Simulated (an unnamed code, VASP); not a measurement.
# TiSe2 in VASP and in the unnamed code

```
CELL_PARAMETERS angstrom
3.53600 0.00000 0.00000
-1.76800 3.06227 0.00000
0.00000 0.00000 18.06444
ATOMIC_POSITIONS crystal
Se 0.66667 0.33333 0.41518
Se 0.33333 0.66667 0.58482
Ti 0.00000 0.00000 0.50000
```

Alike in both runs: task single point; functional PBE; k mesh 17 × 17 × 1; occupations gaussian, width 0.02 eV; no spin polarisation.

|  | VASP | unnamed code |
| --- | --- | --- |
| version | VASP 6.6.1 | unnamed code |
| potentials or method | VASP PAW PBE potentials, release 64 (Se, Ti_sv), cutoff 400 eV | all-electron LAPW, scalar-relativistic |

VASP gave:

- gap on the k mesh at the Fermi level (eV): none
- rms of the force components (eV/Å): 0.105

Question: Estimate the unnamed code's values.

Answer: gap on the k mesh at the Fermi level (eV): none; rms of the force components (eV/Å): 0.094.

Atom by atom the forces differ by 0.011 eV/Å (rms over components). A gap of «none» marks a metal or a gap that the smearing closes. The unnamed code ran all-electron here, and VASP with PAW potentials.

How long it took:

- unnamed code: 14 s of wall time on 4 threads of an AMD EPYC 9R45 (Zen 5), started by `dft run input.yaml --threads 4 --pin off --max-ram 10240MiB --backend cpu --events-out ev --progress --plain --runs-dir out`.

Each run was timed once on a shared host, so it is rough. A run may also have computed things that aren't shown. The unnamed code was a development build. These times show the scale of the cost.
